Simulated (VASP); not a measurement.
ZrC: single point with PBE

Crystal: ZrC.

```xyz
2
Lattice="0.0000 2.4303 2.4303 2.4303 0.0000 2.4303 2.4303 2.4303 0.0000" Properties=species:S:1:pos:R:3 pbc="T T T"
Zr    2.4303    2.4303    2.4303
C     0.0000    0.0000    0.0000
```

```yaml
Program: VASP 6.6.1
Task: single point
Functional: PBE
Potentials_or_basis: VASP PAW PBE potentials, release 64 (Zr_sv, C)
Cutoff: 600 eV
k_mesh: 16 × 16 × 16
Occupations: gaussian, width 0.1 eV
Spin: no spin polarisation
Dipole_correction: no
Further_INCAR_settings: ALGO = Normal; EDIFF = 1e-06; NBANDS = 15
```

The pressure is -17.3 GPa and the band gap on the k mesh is zero (bands 8 and 9 overlap by 1.26 eV).

Levels at points of the mesh, in eV from the Fermi level:
```csv
k point,band 4,band 5,band 6,band 7,band 8,band 9,band 10,band 11,band 12,band 13
"(0.00, 0.00, 0.00)",-26.26,-10.94,0.91,0.91,0.91,1.05,1.05,1.05,2.52,2.52
"(0.50, 0.00, 0.00)",-26.32,-8.32,-4.91,-2.61,-2.61,3.98,3.98,4.72,6.09,9.00
"(0.50, 0.50, 0.00)",-26.46,-9.74,-2.16,-1.46,-0.02,-0.02,3.93,4.97,4.97,6.80
```

Run time: 63 s on 1 thread of Intel Xeon 8481C (shared host), peak memory 0.21 GiB.

Caveat: the cell stands under tension.
